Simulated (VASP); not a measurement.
Here is a VASP 6.6.1 calculation.

POSCAR

```
Si
1.0
    6.7490075395     -1.8852131284      0.0085716718
    6.7490075395      1.8852131284      0.0085716718
   -0.7212150443      0.0000000000      6.1911791434
Si
8
Direct
    0.0542727752      0.0542727752      0.8718396853
    0.9457272248      0.9457272248      0.1281603147
    0.5582085547      0.5582085547      0.6527547392
    0.4417914453      0.4417914453      0.3472452608
    0.2117197537      0.2117197537      0.0576135478
    0.7882802463      0.7882802463      0.9423864522
    0.7271356103      0.7271356103      0.5856075896
    0.2728643897      0.2728643897      0.4143924104
```

The input INCAR.step1:

```
SYSTEM = Si
PREC = Accurate
ENCUT = 520
ISMEAR = 0
SIGMA = 0.02
LREAL = .FALSE.
LASPH = .TRUE.
NELM = 60
NBANDS = 26
GGA = PE
ALGO = Normal
EDIFF = 1E-4
LWAVE = .TRUE.
LCHARG = .FALSE.
```

File INCAR.step2:

```
SYSTEM = Si
PREC = Accurate
ENCUT = 520
EDIFF = 1E-6
ISMEAR = 0
SIGMA = 0.02
LREAL = .FALSE.
LASPH = .TRUE.
NELM = 60
ALGO = Normal
ISIF = 2
LWAVE = .FALSE.
LCHARG = .TRUE.
METAGGA = R2SCAN
LMIXTAU = .TRUE.
LELF = .TRUE.
LVHAR = .TRUE.
NBANDS = 26
ISTART = 1
```

File KPOINTS:

```
regular mesh
0
G
  10 10 6
  0 0 0
```

Potentials or basis: VASP PAW PBE potentials, release 64 (Si).

Run with:

```sh
$ cat potpaw_PBE.64/Si/POTCAR > POTCAR
$ cp INCAR.step1 INCAR
$ mpirun -np 1 vasp_std > vasp.out
$ cp INCAR.step2 INCAR
$ mpirun -np 1 vasp_std > vasp.out
```

**Question.** What does it give for the largest force?

**Answer.** 0.018 eV/Å.

**Question.** Estimate the band gap on the k mesh.

**Answer.** 0.33 eV (least direct gap 0.68 eV).

**Question.** Estimate the pressure.

**Answer.** 5.9 GPa.

Forces on the atoms (eV/Å):
```
Si   0.006  0.000  0.008
Si  -0.006  0.000 -0.008
Si   0.001  0.000  0.004
Si  -0.001  0.000 -0.004
Si   0.014  0.000 -0.011
Si  -0.014  0.000  0.011
Si   0.013  0.000  0.009
Si  -0.013  0.000 -0.009
```

Caveat: the cell stands under pressure; the PAW data sets were made with another functional, which shifts forces and pressure a little. A k mesh can miss the band edges.

Cost: the r2SCAN single point behind this (8 atoms in its input) took 64 min on one MPI rank of virtual AMD Turin. The host was shared with other jobs, which can slow a run.
